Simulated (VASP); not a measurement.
# SrTiO3 (Pm-3m) in VASP: single point with r2SCAN

Aim: the single point of SrTiO3 with r2SCAN.

All numbers are computed with VASP 6.6.1; they aren't measurements. Logs are shortened: lines on timing, memory, paths and dates and some standing lists are left out, and cuts for length are marked.

## Step 1: The cell of the first run

It takes space group Pm-3m (No. 221, cubic). Conventional cell: a = 4.020 Å, b = 4.020 Å, c = 4.020 Å, α = 90.00°, β = 90.00°, γ = 90.00°. Sr (site symmetry m-3m) has 12 O at 2.84 Å and 8 Ti at 3.48 Å within 3.7 Å. Within 2.7 Å of Ti (site symmetry m-3m) lie 6 O at 2.01 Å. O (site symmetry 4/mmm) has 2 Ti at 2.01 Å within 2.7 Å.

## Step 2: Single point, r2SCAN

File POSCAR:

```
SrTiO3
1.0
    4.0200000000      0.0000000000      0.0000000000
    0.0000000000      4.0200000000      0.0000000000
    0.0000000000      0.0000000000      4.0200000000
Sr Ti O
1 1 3
Direct
    0.0000000000      0.0000000000      0.0000000000
    0.5000000000      0.5000000000      0.5000000000
    0.5000000000      0.5000000000      0.0000000000
    0.5000000000      0.0000000000      0.5000000000
    0.0000000000      0.5000000000      0.5000000000
```

File INCAR.step1:

```
  PREC = Accurate
  ENCUT = 520
  ISMEAR = 0
  SIGMA = 0.05
  LREAL = False
  LASPH = True
  NELM = 100
  NBANDS = 28
  GGA = PE
  ALGO = Normal
  EDIFF = 1E-4
  LWAVE = True
  LCHARG = False
```

File INCAR.step2:

```
  PREC = Accurate
  ENCUT = 520
  EDIFF = 1E-6
  ISMEAR = 0
  SIGMA = 0.05
  LREAL = False
  LASPH = True
  NELM = 100
  ALGO = Normal
  ISIF = 2
  LWAVE = False
  LCHARG = True
  METAGGA = R2SCAN
  LMIXTAU = True
  LELF = True
  LVHAR = True
  NBANDS = 28
  ISTART = 1
```

File KPOINTS:

```
regular mesh
0
Gamma
  4 4 4
```

Potentials or basis: VASP PAW PBE potentials, release 64 (Sr_sv, Ti_sv, O).

The run is started by

```bash
$ cat potpaw_PBE.64/Sr_sv/POTCAR potpaw_PBE.64/Ti_sv/POTCAR potpaw_PBE.64/O/POTCAR > POTCAR
$ cp INCAR.step1 INCAR
$ mpirun -np 1 vasp_std > vasp.out
$ cp INCAR.step2 INCAR
$ mpirun -np 1 vasp_std > vasp.out
```

OUTCAR:

```text
PREC = Accurate
   ENCUT = 520
   EDIFF = 1E-6
   ISMEAR = 0
   LREAL = False
   LASPH = True
   NELM = 100
   ISIF = 2
   METAGGA = R2SCAN
   ISTART = 1

 ion  position               nearest neighbor table
   1  0.000  0.000  0.000-   3 2.84   4 2.84   5 2.84   4 2.84   5 2.84   3 2.84   5 2.84   5 2.84
                             3 2.84   4 2.84   4 2.84   3 2.84   2 3.48   2 3.48   2 3.48   2 3.48
   2  0.500  0.500  0.500-   3 2.01   4 2.01   5 2.01   3 2.01   4 2.01   5 2.01   1 3.48   1 3.48
                             1 3.48   1 3.48   1 3.48   1 3.48   1 3.48   1 3.48
   3  0.500  0.500  0.000-   2 2.01   2 2.01   1 2.84   1 2.84   1 2.84   1 2.84
   4  0.500  0.000  0.500-   2 2.01   2 2.01   1 2.84   1 2.84   1 2.84   1 2.84
   5  0.000  0.500  0.500-   2 2.01   2 2.01   1 2.84   1 2.84   1 2.84   1 2.84

  LATTYP: Found a simple cubic cell.
 ALAT       =     4.0200000000

  Lattice vectors:

 A1 = (   4.0200000000,   0.0000000000,   0.0000000000)
 A2 = (   0.0000000000,   4.0200000000,   0.0000000000)
 A3 = (   0.0000000000,   0.0000000000,   4.0200000000)

Analysis of symmetry for initial positions (statically):
=====================================================================
 Subroutine PRICEL returns:
 Original cell was already a primitive cell.

 Routine SETGRP: Setting up the symmetry group for a
 simple cubic supercell.

 Subroutine GETGRP returns: Found 48 space group operations
 (whereof 48 operations were pure point group operations)
 out of a pool of 48 trial point group operations.

The static configuration has the point symmetry O_h .

Analysis of symmetry for dynamics (positions and initial velocities):
=====================================================================
 Subroutine PRICEL returns:
 Original cell was already a primitive cell.

 Routine SETGRP: Setting up the symmetry group for a
 simple cubic supercell.

 Subroutine GETGRP returns: Found 48 space group operations
 (whereof 48 operations were pure point group operations)
 out of a pool of 48 trial point group operations.

The dynamic configuration has the point symmetry O_h .

 Subroutine INISYM returns: Found 48 space group operations
 (whereof 48 operations are pure point group operations),
 and found     1 'primitive' translations

----------------------------------------------------------------------------------------

                                     Primitive cell

  volume of cell :      64.9648
[... 81 lines left out ...]
   LREAL  =      F    real-space projection
   EDIFFG = 0.1E-04   stopping-criterion for IOM
   NSW    =      0    number of steps for IOM
   IBRION =     -1    ionic relax: 0-MD 1-quasi-New 2-CG
   NFREE  =      0    steps in history (QN), initial steepest desc. (CG)
   ISIF   =      2    stress and relaxation
   ISYM   =      2    0-nonsym 1-usesym 2-fastsym
   POTIM  = 0.5000    time-step for ionic-motion
   TEBEG  =    0.0;   TEEND  =   0.0 temperature during run
   PSTRESS=    0.0 pullay stress
   NELECT =      40.0000    total number of electrons
   NUPDOWN=      -1.0000    fix difference up-down
   EMIN   =  10.00;   EMAX   =-10.00  energy-range for DOS
   EFERMI =   0.00;   METHOD = LEGACY
   ISMEAR =     0;   SIGMA  =   0.05  broadening in eV -4-tet -1-fermi 0-gaus
   EFERMI_NEDOS =   21; number of points for ismear=-14 and -15
   IALGO  =     38    algorithm
   IMIX   =      4    mixing-type and parameters
     AMIX     =   0.40;   BMIX     =  1.00
     AMIX_MAG =   1.60;   BMIX_MAG =  1.00
  volume/ion in A,a.u.               =      12.99        87.68
  Fermi-wavevector in a.u.,A,eV,Ry     =   1.392736  2.631889 26.391402  1.939713
  Thomas-Fermi vector in A             =   2.516450
   LORBIT       =      0    0 simple, 1 ext, 2 COOP (PROOUT), +10 PAW based schemes
   METAGGA = R2SCAN    functional components
   LHFCALC =     F    Hartree Fock is set to
   AEXX    =    0.0000 exact exchange contribution
   IVDW    =     0    specifies the selected vdW correction
   LEPSILON=     F    determine dielectric tensor
   LRPA    =     F    only Hartree local field effects (RPA)
 non-spin polarized calculation
 Gauss-broadening in eV      SIGMA  =   0.05
  energy-cutoff  :      520.00
  volume of cell :       64.96
 maximum number of plane-waves:      1763
 NGX is ok and might be reduce to    30
   NGX = 15   NGY = 15   NGZ = 15

 number of electron      39.9999976 magnetization

 Free energy of the ion-electron system (eV)
  ---------------------------------------------------
  ext. energy  EPLUGINS =         0.00000000
  ---------------------------------------------------
  free energy    TOTEN  =       -63.10655933 eV

  energy without entropy =      -63.10655933  energy(sigma->0) =      -63.10655933

 E-fermi :   3.5081     XC(G=0): -11.4440

 val. band max:        3.1687930096   @ k =   0.5000   0.5000   0.5000
 cond. band min:       5.2267232779   @ k =   0.0000   0.0000   0.0000
 fundamental gap:      2.0579302683
 Fermi energy:         3.5081448015

 k-point     1 :       0.0000    0.0000    0.0000
  band No.  band energies     occupation
      1     -55.9219      2.00000
      2     -31.0621      2.00000
      3     -31.0621      2.00000
      4     -31.0621      2.00000
      5     -30.9895      2.00000
      6     -14.9379      2.00000
[... 299 lines left out ...]
     27      10.9863      0.00000
     28      10.9863      0.00000

------------------------ aborting loop because EDIFF is reached ----------------------------------------

  FORCE on cell =-STRESS in cart. coord.  units (eV):
  Direction    XX          YY          ZZ          XY          YZ          ZX
  --------------------------------------------------------------------------------------
  -------------------------------------------------------------------------------------
  Total       -5.1574105     -5.1574105     -5.1574105      0.0000000     -0.0000000      0.0000000
  in kB     -127.1932679   -127.1932679   -127.1932679      0.0000000     -0.0000000      0.0000000
  external PRESSURE =    -127.1932679 kB  Pullay stress =       0.0000000 kB

 VOLUME and BASIS-vectors are now :
 -----------------------------------------------------------------------------
  energy-cutoff  :      520.00
  volume of cell :       64.96
      direct lattice vectors                 reciprocal lattice vectors
     4.020000000  0.000000000  0.000000000     0.248756219  0.000000000  0.000000000
     0.000000000  4.020000000  0.000000000     0.000000000  0.248756219  0.000000000
     0.000000000  0.000000000  4.020000000     0.000000000  0.000000000  0.248756219

 POSITION                                       TOTAL-FORCE (eV/Angst)
 -----------------------------------------------------------------------------------
      0.00000      0.00000      0.00000         0.000000      0.000000      0.000000
      2.01000      2.01000      2.01000         0.000000      0.000000      0.000000
      2.01000      2.01000      0.00000         0.000000      0.000000      0.000000
      2.01000      0.00000      2.01000         0.000000      0.000000      0.000000
      0.00000      2.01000      2.01000         0.000000      0.000000      0.000000
 -----------------------------------------------------------------------------------
    total drift:                                0.000000      0.000000     -0.000000

  FREE ENERGIE OF THE ION-ELECTRON SYSTEM (eV)
  ---------------------------------------------------
  free  energy   TOTEN  =       -63.1065593283 eV

  energy  without entropy=      -63.1065593283  energy(sigma->0) =      -63.10655933
```

OUTCAR.step1:

```text
PREC = Accurate
   ENCUT = 520
   ISMEAR = 0
   LREAL = False
   LASPH = True
[... 527 lines left out ...]
      2.01000      2.01000      2.01000         0.000000      0.000000      0.000000
      2.01000      2.01000      0.00000         0.000000      0.000000      0.000000
      2.01000      0.00000      2.01000         0.000000      0.000000      0.000000
      0.00000      2.01000      2.01000         0.000000      0.000000      0.000000
 -----------------------------------------------------------------------------------
    total drift:                                0.000000      0.000000     -0.000000

  FREE ENERGIE OF THE ION-ELECTRON SYSTEM (eV)
  ---------------------------------------------------
  free  energy   TOTEN  =       -39.9826818594 eV

  energy  without entropy=      -39.9826818594  energy(sigma->0) =      -39.98268186
```

OSZICAR.step1:

```text
N       E                     dE             d eps       ncg     rms          rms(c)
DAV:   1     0.420226633191E+03    0.42023E+03   -0.21085E+04   560   0.155E+03
DAV:   2    -0.531805161384E+01   -0.42554E+03   -0.40577E+03   636   0.431E+02
DAV:   3    -0.487189392867E+02   -0.43401E+02   -0.43110E+02   784   0.132E+02
DAV:   4    -0.506423248476E+02   -0.19234E+01   -0.19184E+01   852   0.246E+01
DAV:   5    -0.506992883935E+02   -0.56964E-01   -0.56955E-01   776   0.313E+00    0.240E+01
DAV:   6    -0.401903844489E+02    0.10509E+02   -0.54150E+01   772   0.613E+01    0.130E+01
DAV:   7    -0.401485948360E+02    0.41790E-01   -0.96098E+00   732   0.232E+01    0.963E+00
DAV:   8    -0.399718068533E+02    0.17679E+00   -0.96216E-01   656   0.962E+00    0.429E+00
DAV:   9    -0.400164617313E+02   -0.44655E-01   -0.26939E-01   760   0.354E+00    0.177E+00
DAV:  10    -0.399816387892E+02    0.34823E-01   -0.10837E-01   636   0.357E+00    0.227E-01
DAV:  11    -0.399827783970E+02   -0.11396E-02   -0.10006E-02   860   0.756E-01    0.223E-01
DAV:  12    -0.399826818594E+02    0.96538E-04   -0.92961E-04   636   0.208E-01
   1 F= -.39982682E+02 E0= -.39982682E+02  d E =-.195601E-16
```

Wall time 56 s (1 thread of AMD EPYC 7R13 (Zen 3), shared host); peak memory 0.15 GiB.

What came out:

| Quantity | Value |
| --- | --- |
| Free energy | -63.1066 eV |
| Pressure | -12.7 GPa |
| Band gap on the k mesh | 2.06 eV, indirect (least direct gap 2.48 eV) |

Levels at points of the mesh, in eV from the valence-band top:
```
           k point  band 16  band 17  band 18  band 19  band 20  band 21  band 22  band 23  band 24  band 25
(0.00, 0.00, 0.00)    -1.07    -1.07    -0.42    -0.42    -0.42     2.06     2.06     2.06     3.95     3.95
(0.50, 0.00, 0.00)    -2.15    -2.15    -1.75    -0.76    -0.76     2.18     3.69     3.69     3.96     6.03
(0.50, 0.50, 0.00)    -2.55    -1.83    -1.51    -1.51    -0.08     3.70     3.70     4.14     4.86     7.82
(0.50, 0.50, 0.50)    -3.54    -3.54     0.00     0.00     0.00     4.29     4.29     4.29     7.28     7.28
```

Caveat: the PAW data sets were made with another functional, which shifts forces and pressure a little. r2SCAN opens gaps a little over a GGA but as a rule still falls short of measured ones.
